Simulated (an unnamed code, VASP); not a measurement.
## One calculation of WS2, two programs

```xyz
6
Lattice="2.9965 0.0020 0.0000 -1.4964 2.7941 0.0000 0.0000 0.0000 15.0953" Properties=species:S:1:pos:R:3 pbc="T T T"
W     0.0010    1.8770    3.7738
W     1.4992    0.9191   11.3215
S     0.0010    1.8721    9.7238
S     1.4991    0.9241    2.1761
S     0.0010    1.8721   12.9192
S     1.4991    0.9241    5.3716
```

Alike in both runs: task single point; functional PBE; k mesh 12 × 12 × 2; occupations gaussian, width 0.02 eV; no spin polarisation.

```csv
,VASP,unnamed code
version,VASP 6.6.1,unnamed code
potentials or method,"VASP PAW PBE potentials, release 64 (W_sv, S)","scalar-relativistic, plane waves, PAW"
plane-wave cutoff (eV),520,420
valence electrons in the cell,52,52
```

```csv
,VASP,unnamed code,unnamed code less VASP
gap on the k mesh at the Fermi level (eV),1.64,1.64,+0.003
least direct gap on the mesh (eV),2.12,2.12,-0.004
pressure (GPa),4.7,4.7,+0.02
"traceless stress, the component that is largest in VASP (GPa)",9.49,9.47,-0.024
```

With one functional, cell and mesh, what is left measures potentials, basis and numerics.

Spin-orbit coupling is off throughout.

How long it took:

|  | VASP | unnamed code |
| --- | --- | --- |
| wall time | not given | 151 s |
| run on | 1 core | 1 thread |
| processor | Intel Xeon Platinum 8259CL (Skylake/Cascade Lake) | AMD EPYC (Zen 3) |
| launch command | `mpirun -np 1 vasp_std > vasp.out` | `dft run input.yaml --threads 1 --pin off --max-ram 2560MiB --backend cpu --events-out ev --progress --plain --runs-dir out` |

Each run was timed once on a host shared with other jobs, which can slow it. A time includes anything else that the run computed. The unnamed code was a development build. These times show the scale of the cost.
